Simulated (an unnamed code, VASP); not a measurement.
**Two plane-wave programs on HfN**

```
Hf N
1.0
     0.00000    2.19123    2.22512
     2.19123    0.00000    2.22512
     2.19123    2.19123    0.00000
Hf N
1 1
Direct
  0.00000 0.00000 0.00000
  0.50000 0.50000 0.50000
```

Change from the starting cell: strain -0.030 along x and y, -0.015 along z, atoms carried along.

Alike in both runs: task single point; functional PBEsol; k mesh 18 × 18 × 18; occupations gaussian, width 0.15 eV; no spin polarisation.

```csv
,VASP,unnamed code
version,VASP 6.6.1,unnamed code
potentials or method,"VASP PAW PBE potentials, release 64 (Hf_pv, N)","scalar-relativistic, plane waves, PAW"
plane-wave cutoff (eV),600,420
valence electrons in the cell,15,31
```

VASP gave:

```
gap on the k mesh at the Fermi level (eV)                     : none
pressure (GPa)                                                : 19.1
traceless stress, the component that is largest in VASP (GPa) : -6.83
```

Task: Which values does the unnamed code return?

Result: gap on the k mesh at the Fermi level (eV): none; pressure (GPa): 21.4; traceless stress, the component that is largest in VASP (GPa): -6.83.

VASP's potentials were made for PBE, not for PBEsol. A gap of «none» marks a metal or a gap that the smearing closes. The functional is the same, so the differences come from potentials, cutoffs and numerics. VASP's potentials hold 15 valence electrons a cell and the unnamed code's 31, so a difference there can come from the potentials and not from the codes.

Spin-orbit coupling is off throughout.
